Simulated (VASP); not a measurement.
Here is a VASP 6.6.1 calculation.

Contents of INCAR:

```
PREC     = Accurate       # precision mode
ENCUT    = 500            # plane-wave cutoff, eV
EDIFF    = 1E-6           # SCF threshold, eV
ISMEAR   = 1              # smearing method
SIGMA    = 0.0779         # smearing width, eV
LREAL    = F              # projectors in reciprocal space
LASPH    = T              # aspherical terms in the spheres
NELM     = 120            # most SCF steps
ALGO     = Normal         # electronic algorithm
ISIF     = 2              # what is computed and relaxed
LWAVE    = F              # write WAVECAR
LCHARG   = T              # write CHGCAR
GGA      = PE             # functional
LELF     = T              # ELF
LVHAR    = T            
NBANDS   = 26             # bands
GGA_COMPAT= F
```

The input KPOINTS:

```
Automatic mesh
0
Gamma
  6 6 4
```

File POSCAR:

```
CdSe
1.0
    2.3625260000      4.0920130000      0.0000000000
   -2.3625260000      4.0920130000      0.0000000000
    0.0000000000      0.0000000000      7.6172890000
Se Cd
2 2
Direct
    0.3333000000      0.3334000000      0.3820000000
    0.6666000000      0.6667000000      0.8820000000
    0.3333000000      0.3334000000      0.0000000000
    0.6666000000      0.6667000000      0.5000000000
```

Potentials or basis: VASP PAW PBE potentials, release 64 (Se, Cd).

Run with:

```console
$ cat potpaw_PBE.64/Se/POTCAR potpaw_PBE.64/Cd/POTCAR > POTCAR
$ mpirun -np 1 vasp_std > vasp.out
```

Question: Predict the band gap on the k mesh.

Answer: 0.08 eV.

Question: What does it give for the pressure?

Answer: -5.7 GPa.

Question: Predict the largest force.

Answer: 0.061 eV/Å.

Stress tensor (GPa, compression positive):
```
-5.78  0.00  0.00
 0.00 -5.78  0.00
 0.00  0.00 -5.42
```

Caveat: the cell stands under tension; semilocal functionals underestimate gaps, and a narrow one can read as zero.

The PBE single point behind this (4 atoms in its input) took 2.8 min of wall time on one MPI rank of Intel Xeon 8481C. The host was shared with other jobs.
